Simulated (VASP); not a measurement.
Write the native input for VASP 6.6.1 that does the following.

```
Task                   : single point
Functional             : PBE
Potentials or basis    : VASP PAW PBE potentials, release 64 (Ho_3, Si, I), 4f in core
Cutoff                 : 500 eV
k mesh                 : 3 × 3 × 3
Occupations            : gaussian, width 0.2 eV
Spin                   : no spin polarisation
Dipole correction      : no
Mended                 : yes
Further INCAR settings : ALGO = Normal; EDIFF = 1e-06; NBANDS = 30
```

The structure of HoSiI4 lies in POSCAR:

```
HoSiI4
1.0
    0.0000000000      4.7056036700      4.7056036700
    4.7056036700      0.0000000000      4.7056036700
    4.7056036700      4.7056036700      0.0000000000
Ho Si I
1 1 4
Direct
    0.0000000000      0.0000000000      0.0000000000
    0.2500000000      0.2500000000      0.2500000000
    0.1250000000      0.6250000000      0.6250000000
    0.6250000000      0.6250000000      0.6250000000
    0.6250000000      0.1250000000      0.6250000000
    0.6250000000      0.6250000000      0.1250000000
```

The cell was built from a structure type or drawn by symmetry, and may not be a known phase.

One way to write it, as run:

INCAR

```
PREC     = Accurate       # precision mode
ENCUT    = 500            # plane-wave cutoff, eV
EDIFF    = 1E-6           # SCF threshold, eV
ISMEAR   = 0              # smearing method
SIGMA    = 0.2            # smearing width, eV
LREAL    = F              # projectors in reciprocal space
LASPH    = T              # aspherical terms in the spheres
NELM     = 200            # most SCF steps
ALGO     = Normal         # electronic algorithm
ISIF     = 2              # what is computed and relaxed
LWAVE    = F              # write WAVECAR
LCHARG   = F              # write CHGCAR
GGA      = PE             # functional
NBANDS   = 30             # bands
GGA_COMPAT= F            
LMAXMIX  = 6              # l up to which the mixer works
```

KPOINTS

```
regular mesh
0
Gamma
  3 3 3
```

Potentials or basis: VASP PAW PBE potentials, release 64 (Ho_3, Si, I), 4f in core.

Launch:

```bash
$ cat potpaw_PBE.64/Ho_3/POTCAR potpaw_PBE.64/Si/POTCAR potpaw_PBE.64/I/POTCAR > POTCAR
$ mpirun -np 1 vasp_std > vasp.out
```

Results of the run:

The pressure is 0.1 GPa and the band gap on the k mesh is zero (an odd number of electrons rules out a gap without spin polarisation).

Caveat: the k points lie up to 0.39 Å⁻¹ apart, too coarse for converged energies and pressures of a metal; spin-orbit coupling is left out, which moves the levels of the heavy elements; the 4f electrons are frozen in the core, so they carry no moment and show no levels; an odd number of electrons without spin polarisation forces a metal; a magnetic or distorted state may lie lower; the run has no spin polarisation.

It took 34 s on 1 thread of Intel(R) Xeon(R) 6975P-C (Granite Rapids) (shared host), peak memory 0.35 GiB.
